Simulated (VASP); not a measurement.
# Mn (Im-3m) in VASP: single point with PBE

Aim: the single point of Mn with PBE.

Program: VASP 6.6.1. These are calculated values, not measurements. Logs are shortened: lines on timing, memory, paths and dates and some standing lists are left out, and cuts for length are marked.

## Step 1: The cell of the first run

The structure is cubic, space group Im-3m (No. 229). Conventional cell: a = 3.093 Å, b = 3.093 Å, c = 3.093 Å, α = 90.00°, β = 90.00°, γ = 90.00°. Within 3.5 Å of Mn (site symmetry m-3m) lie 14 Mn at 2.68 to 3.09 Å.

This isn't the form of Mn at room conditions, which is a 58-atom cubic cell.

## Step 2: Single point, PBE

Input file INCAR:

```
SYSTEM = Mn
ALGO = Normal ; EDIFF = 1E-6
ENCUT = 520 ; GGA = PE
ISIF = 2 ; ISMEAR = -1
LASPH = .TRUE. ; LCHARG = .FALSE.
LREAL = .FALSE. ; LWAVE = .FALSE.
NBANDS = 20 ; NELM = 80
PREC = Accurate ; SIGMA = 0.05
```

Input file KPOINTS:

```
k-points
0
G
  14 14 7
  0 0 0
```

Input file POSCAR:

```
Mn
1.0
   -1.5465000000      1.5465000000      1.5465000000
    1.5465000000     -1.5465000000      1.5465000000
    3.0930000000      3.0930000000     -3.0930000000
Mn
2
Direct
    0.0000000000      0.0000000000      0.0000000000
    0.0000000000      0.0000000000      0.5000000000
```

Potentials or basis: VASP PAW PBE potentials, release 64 (Mn_pv).

Launch:

```sh
> cat potpaw_PBE.64/Mn_pv/POTCAR > POTCAR
> mpirun -np 1 vasp_std > vasp.out
```

OUTCAR:

```text
SYSTEM = Mn
   EDIFF = 1E-6
   ENCUT = 520
   GGA = PE
   ISIF = 2
   ISMEAR = -1
   LASPH = .TRUE.
   LREAL = .FALSE.
   NELM = 80
   PREC = Accurate

 ion  position               nearest neighbor table
   1  0.000  0.000  0.000-   2 2.68   2 2.68   2 2.68   2 2.68   2 3.09   2 3.09   2 3.09   2 3.09

   2  0.000  0.000  0.500-   1 2.68   1 2.68   1 2.68   1 2.68   1 3.09   1 3.09   1 3.09   1 3.09

  LATTYP: Found a base centered orthorhombic cell.
 ALAT       =     3.0930000000
 B/A-ratio  =     1.4142135624
 C/A-ratio  =     1.4142135624

  Lattice vectors:

 A1 = (  -1.5465000000,   1.5465000000,   1.5465000000)
 A2 = (   1.5465000000,  -1.5465000000,   1.5465000000)
 A3 = (   3.0930000000,   3.0930000000,   0.0000000000)

Analysis of symmetry for initial positions (statically):
=====================================================================
 Subroutine PRICEL returns following result:

  LATTYP: Found a body centered cubic cell.
 ALAT       =     3.0930000000

  Lattice vectors:

 A1 = (  -1.5465000000,   1.5465000000,   1.5465000000)
 A2 = (   1.5465000000,  -1.5465000000,   1.5465000000)
 A3 = (   1.5465000000,   1.5465000000,  -1.5465000000)

   2 primitive cells build up your supercell.

 Routine SETGRP: Setting up the symmetry group for a
 base centered orthorhombic supercell.

 Subroutine GETGRP returns: Found  8 space group operations
 (whereof  8 operations were pure point group operations)
 out of a pool of  8 trial point group operations.

The static configuration has the point symmetry D_2h.

Analysis of symmetry for dynamics (positions and initial velocities):
=====================================================================
 Subroutine PRICEL returns following result:

  LATTYP: Found a body centered cubic cell.
 ALAT       =     3.0930000000

  Lattice vectors:

 A1 = (  -1.5465000000,   1.5465000000,   1.5465000000)
 A2 = (   1.5465000000,  -1.5465000000,   1.5465000000)
 A3 = (   1.5465000000,   1.5465000000,  -1.5465000000)

   2 primitive cells build up your supercell.

 Routine SETGRP: Setting up the symmetry group for a
 base centered orthorhombic supercell.

 Subroutine GETGRP returns: Found  8 space group operations
 (whereof  8 operations were pure point group operations)
 out of a pool of  8 trial point group operations.

The dynamic configuration has the point symmetry D_2h.

 Subroutine INISYM returns: Found  8 space group operations
 (whereof  8 operations are pure point group operations),
 and found     2 'primitive' translations

----------------------------------------------------------------------------------------

                                     Primitive cell

  volume of cell :      14.7948

  direct lattice vectors                    reciprocal lattice vectors
    -1.546500000  1.546500000  1.546500000     0.000000000  0.323310702  0.323310702
     1.546500000 -1.546500000  1.546500000     0.323310702  0.000000000  0.323310702
     1.546500000  1.546500000 -1.546500000     0.323310702  0.323310702  0.000000000

  length of vectors
     2.678616574  2.678616574  2.678616574     0.457230379  0.457230379  0.457230379

  position of ions in fractional coordinates (direct lattice)
     0.000000000  0.000000000  0.000000000

  ion indices of the primitive-cell ions
   primitive index   ion index
                 1           1

----------------------------------------------------------------------------------------

 KPOINTS: k-points

Automatic generation of k-mesh.
 Grid dimensions read from file:
 generate k-points for:   14   14    7

 Generating k-lattice:

  Cartesian coordinates                     Fractional coordinates (reciprocal lattice)
     0.000000000  0.023093622  0.023093622     0.071428571  0.000000000  0.000000000
     0.023093622  0.000000000  0.023093622     0.000000000  0.071428571  0.000000000
     0.023093622  0.023093622  0.000000000     0.000000000  0.000000000  0.142857143

  Length of vectors
     0.032659313  0.032659313  0.032659313

  Shift w.r.t. Gamma in fractional coordinates (k-lattice)
     0.000000000  0.000000000  0.000000000

 Subroutine IBZKPT returns following result:
 ===========================================

 Found    228 irreducible k-points:

 Following reciprocal coordinates:
            Coordinates               Weight
  0.000000  0.000000  0.000000      1.000000
  0.071429  0.000000  0.000000      8.000000
  0.142857  0.000000  0.000000      8.000000
  0.214286  0.000000  0.000000      8.000000
  0.285714  0.000000  0.000000      8.000000
  0.357143  0.000000  0.000000      8.000000
[... 16 lines left out ...]
  0.214286  0.142857  0.000000      8.000000
  0.285714  0.142857 -0.000000      8.000000
 [... further k-points ...]
   k-points           NKPTS =    228   k-points in BZ     NKDIM =    228   number of bands    NBANDS=     20
   number of dos      NEDOS =    301   number of ions     NIONS =      2
   total plane-waves  NPLWV =  16000
   dimension x,y,z NGX =    20 NGY =   20 NGZ =   40
   dimension x,y,z NGXF=    40 NGYF=   40 NGZF=   80
   ions per type =               2
   NGX,Y,Z   is equivalent  to a cutoff of  12.41, 12.41, 12.41 a.u.
   NGXF,Y,Z  is equivalent  to a cutoff of  24.83, 24.83, 24.83 a.u.
 SYSTEM =  Mn
   PREC   = accura    normal or accurate (medium, high low for compatibility)
   ISTART =      0    job   : 0-new  1-cont  2-samecut
   ICHARG =      2    charge: 1-file 2-atom 10-const
   ISPIN  =      1    spin polarized calculation?
   LNONCOLLINEAR =      F non collinear calculations
   LSORBIT =      F    spin-orbit coupling
   LASPH  =      T    aspherical Exc in radial PAW
   ENCUT  =  520.0 eV  38.22 Ry    6.18 a.u.   4.98  4.98  9.96*2*pi/ulx,y,z
   NELM   =     80;   NELMIN=  2; NELMDL= -5     # of ELM steps
   EDIFF  = 0.1E-05   stopping-criterion for ELM
   LREAL  =      F    real-space projection
   EDIFFG = 0.1E-04   stopping-criterion for IOM
   NSW    =      0    number of steps for IOM
   IBRION =     -1    ionic relax: 0-MD 1-quasi-New 2-CG
   NFREE  =      0    steps in history (QN), initial steepest desc. (CG)
   ISIF   =      2    stress and relaxation
   ISYM   =      2    0-nonsym 1-usesym 2-fastsym
   POTIM  = 0.5000    time-step for ionic-motion
   TEBEG  =    0.0;   TEEND  =   0.0 temperature during run
   PSTRESS=    0.0 pullay stress
   NELECT =      26.0000    total number of electrons
   NUPDOWN=      -1.0000    fix difference up-down
   EMIN   =  10.00;   EMAX   =-10.00  energy-range for DOS
   EFERMI =   0.00;   METHOD = LEGACY
   ISMEAR =    -1;   SIGMA  =   0.05  broadening in eV -4-tet -1-fermi 0-gaus
   EFERMI_NEDOS =   21; number of points for ismear=-14 and -15
   IALGO  =     38    algorithm
   IMIX   =      4    mixing-type and parameters
     AMIX     =   0.40;   BMIX     =  1.00
     AMIX_MAG =   1.60;   BMIX_MAG =  1.00
  volume/ion in A,a.u.               =      14.79        99.84
  Fermi-wavevector in a.u.,A,eV,Ry     =   1.568024  2.963136 33.452633  2.458699
  Thomas-Fermi vector in A             =   2.670117
   LORBIT       =      0    0 simple, 1 ext, 2 COOP (PROOUT), +10 PAW based schemes
   GGA     = PE    functional components
   LHFCALC =     F    Hartree Fock is set to
   AEXX    =    0.0000 exact exchange contribution
   IVDW    =     0    specifies the selected vdW correction
   LEPSILON=     F    determine dielectric tensor
   LRPA    =     F    only Hartree local field effects (RPA)
 non-spin polarized calculation
  energy-cutoff  :      520.00
  volume of cell :       29.59
 maximum number of plane-waves:       818
   NGX =  9   NGY =  9   NGZ = 19

 number of electron      26.0000001 magnetization

 Free energy of the ion-electron system (eV)
  ---------------------------------------------------
  ext. energy  EPLUGINS =         0.00000000
  ---------------------------------------------------
  free energy    TOTEN  =       -16.25378657 eV

  energy without entropy =      -16.19383979  energy(sigma->0) =      -16.22381318

 E-fermi :   6.7906     XC(G=0): -12.1957

 val. band max:        6.7847770357   @ k =   0.2143   0.2143   0.0000
 cond. band min:       6.7918098520   @ k =  -0.2857   0.5000   0.1429
 fundamental gap:      0.0070328163
 Fermi energy:         6.7905936692

 k-point     1 :       0.0000    0.0000    0.0000
  band No.  band energies     occupation
      1     -41.4808      2.00000
      2     -41.3117      2.00000
      3     -41.2235      2.00000
      4     -41.2235      2.00000
      5     -41.2235      2.00000
      6     -41.2227      2.00000
[... 12 lines left out ...]
     19      13.1296      0.00000
     20      22.3602      0.00000

 k-point     2 :       0.0714    0.0000    0.0000
  band No.  band energies     occupation
      1     -41.4737      2.00000
      2     -41.3138      2.00000
      3     -41.2365      2.00000
      4     -41.2279      2.00000
      5     -41.2279      2.00000
      6     -41.2235      2.00000
[... 12 lines left out ...]
     19      13.4094      0.00000
     20      21.6113      0.00000

 k-point     3 :       0.1429    0.0000    0.0000
  band No.  band energies     occupation
      1     -41.4554      2.00000
      2     -41.3207      2.00000
      3     -41.2727      2.00000
      4     -41.2402      2.00000
      5     -41.2396      2.00000
      6     -41.2233      2.00000
[... 12 lines left out ...]
     19      14.2677      0.00000
     20      19.6218      0.00000

 k-point     4 :       0.2143    0.0000    0.0000
  band No.  band energies     occupation
      1     -41.4371      2.00000
      2     -41.3301      2.00000
      3     -41.3246      2.00000
      4     -41.2579      2.00000
      5     -41.2487      2.00000
      6     -41.2232      2.00000
[... 12 lines left out ...]
     19      15.6627      0.00000
     20      17.5480      0.00000

 k-point     5 :       0.2857    0.0000    0.0000
  band No.  band energies     occupation
      1     -41.4371      2.00000
      2     -41.3819      2.00000
      3     -41.3301      2.00000
      4     -41.2775      2.00000
      5     -41.2487      2.00000
      6     -41.2230      2.00000
[... 12 lines left out ...]
     19      15.6627      0.00000
     20      17.5480      0.00000
[... 353 lines left out ...]
      6     -41.2235      2.00000
[... 12 lines left out ...]
     19      13.1486      0.00000
     20      22.2330      0.00000

 k-point    22 :       0.1429    0.1429    0.0000
  band No.  band energies     occupation
      1     -41.4283      2.00000
      2     -41.3476      2.00000
      3     -41.2945      2.00000
      4     -41.2673      2.00000
      5     -41.2596      2.00000
      6     -41.2349      2.00000
[... 12 lines left out ...]
     19      17.0238      0.00000
     20      18.7253      0.00000

 k-point    23 :       0.2143    0.1429    0.0000
  band No.  band energies     occupation
      1     -41.4283      2.00000
      2     -41.3918      2.00000
      3     -41.2945      2.00000
      4     -41.2813      2.00000
      5     -41.2673      2.00000
      6     -41.2380      2.00000
[... 12 lines left out ...]
     19      17.0238      0.00000
     20      18.7253      0.00000

 k-point    24 :       0.2857    0.1429   -0.0000
  band No.  band energies     occupation
      1     -41.4393      2.00000
      2     -41.4298      2.00000
      3     -41.3114      2.00000
      4     -41.3040      2.00000
      5     -41.2485      2.00000
      6     -41.2391      2.00000
[... 12 lines left out ...]
     19      15.4634      0.00000
     20      16.5045      0.00000

 [... further k-points ...]
[... 5 lines left out ...]
  --------------------------------------------------------------------------------------
  -------------------------------------------------------------------------------------
  Total       -7.8730642     -7.8730642     -7.8730439     -0.0001233      0.0000000      0.0000000
  in kB     -426.2992967   -426.2992967   -426.2981969     -0.0066768      0.0000000      0.0000000
  external PRESSURE =    -426.2989301 kB  Pullay stress =       0.0000000 kB

 VOLUME and BASIS-vectors are now :
 -----------------------------------------------------------------------------
  energy-cutoff  :      520.00
  volume of cell :       29.59
      direct lattice vectors                 reciprocal lattice vectors
    -1.546500000  1.546500000  1.546500000     0.000000000  0.323310702  0.323310702
     1.546500000 -1.546500000  1.546500000     0.323310702  0.000000000  0.323310702
     3.093000000  3.093000000 -3.093000000     0.161655351  0.161655351  0.000000000

 POSITION                                       TOTAL-FORCE (eV/Angst)
 -----------------------------------------------------------------------------------
      0.00000      0.00000      0.00000        -0.000000     -0.000000      0.000000
      1.54650      1.54650     -1.54650         0.000000      0.000000     -0.000000
 -----------------------------------------------------------------------------------
    total drift:                               -0.000000     -0.000000      0.000000

  FREE ENERGIE OF THE ION-ELECTRON SYSTEM (eV)
  ---------------------------------------------------
  free  energy   TOTEN  =       -16.2537865712 eV

  energy  without entropy=      -16.1938397920  energy(sigma->0) =      -16.22381318
```

Run time: 59 s. Hardware: 1 thread of Intel Xeon Platinum 8488C (Sapphire Rapids), shared host; peak memory 0.22 GiB.

What came out:

| Property | Result |
| --- | --- |
| Free energy | -16.2538 eV |
| Pressure | -42.6 GPa |
| Band gap on the k mesh | zero (bands 13 and 14 overlap by 1.36 eV) |

Caveat: the cell stands under tension; the run has no spin polarisation. Spin polarisation is off, so any magnetic state and its effect on volume and gap are missing.
